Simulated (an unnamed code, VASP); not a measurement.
TaBe3Al in VASP and in the unnamed code

Contents of INCAR:

```
SYSTEM = TaBe3Al
PREC = Accurate ; ENCUT = 600
EDIFF = 1E-7 ; ISMEAR = 0
SIGMA = 0.1 ; LREAL = .FALSE.
LASPH = .TRUE. ; NELM = 80
ALGO = Normal ; ISIF = 3
LWAVE = .FALSE. ; LCHARG = .FALSE.
GGA = PE ; IBRION = 2
NSW = 90 ; EDIFFG = -0.04
```

KPOINTS

```
regular mesh
0
G
  6 6 6
  0 0 0
```

The input POSCAR:

```
TaBe3Al
1.0
    3.7235154039      0.0000000000      0.0000000000
    0.0000000000      3.7235154039      0.0000000000
    0.0000000000      0.0000000000      3.7235154039
Ta Be Al
1 3 1
Direct
    0.5000000000      0.5000000000      0.5000000000
    0.0000000000      0.5000000000      0.5000000000
    0.5000000000      0.0000000000      0.5000000000
    0.5000000000      0.5000000000      0.0000000000
    0.0000000000      0.0000000000      0.0000000000
```

Input for the unnamed code:

```yaml
crystal:
  lattice:
    - [3.7235154039, 0.0, 0.0]
    - [0.0, 3.7235154039, 0.0]
    - [0.0, 0.0, 3.7235154039]
  atoms:
    - { symbol: Ta, position: [0.5, 0.5, 0.5] }
    - { symbol: Be, position: [0.0, 0.5, 0.5] }
    - { symbol: Be, position: [0.5, 0.0, 0.5] }
    - { symbol: Be, position: [0.5, 0.5, 0.0] }
    - { symbol: Al, position: [0.0, 0.0, 0.0] }
basis:
  ecutwfc: 420
kpoints:
  mp_grid: { grid: [6, 6, 6] }
hamiltonian:
  xc: pbe
scf:
  occupations: { method: gaussian, width: 0.1 }
  lower_state_search: "off"
output:
  forces: true
  stress: true
  eigenvalues: true
relax:
  adjacent_minimum: "off"
  f_tol: 0.04
  max_steps: 70
  cell: { stress_tol: 0.4 }
```

Alike in both runs: task relaxation of cell and atoms; functional PBE; k mesh 6 × 6 × 6; occupations gaussian, width 0.1 eV; no spin polarisation.

|  | VASP | unnamed code |
| --- | --- | --- |
| version | VASP 6.6.1 | unnamed code |
| potentials or method | VASP PAW PBE potentials, release 64 (Ta_pv, Be, Al), cutoff 600 eV | scalar-relativistic, plane waves, PAW |
| valence electrons in the cell | 20 | 22 |

VASP gave:

- gap on the k mesh at the Fermi level, each at its own relaxed structure (eV): none
- relaxed volume (Å³/atom): 17.58
- relaxed cell length with the largest relative difference (Å): 4.446

Problem. Which values does the unnamed code return?

Solution. gap on the k mesh at the Fermi level, each at its own relaxed structure (eV): none; relaxed volume (Å³/atom): 17.51; relaxed cell length with the largest relative difference (Å): 4.441.

A gap of «none» marks a metal or a gap that the smearing closes. VASP's potentials hold 20 valence electrons a cell and the unnamed code's 22, so a difference there can come from the potentials and not from the codes.

Spin-orbit coupling is off throughout. Noted on VASP's run: the volume moved by over 15 %.

Cost of the runs:

- unnamed code: 15 s of wall time on 1 thread of an Arm Neoverse V1, started by `dft run input.yaml --threads 1 --pin off --max-ram 2560MiB --backend cpu --events-out ev --progress --plain --runs-dir out`.

Each time is that of a single run on a shared host, so it is rough. The unnamed code's time covers its whole relaxation, of 8 steps. The unnamed code was a development build.
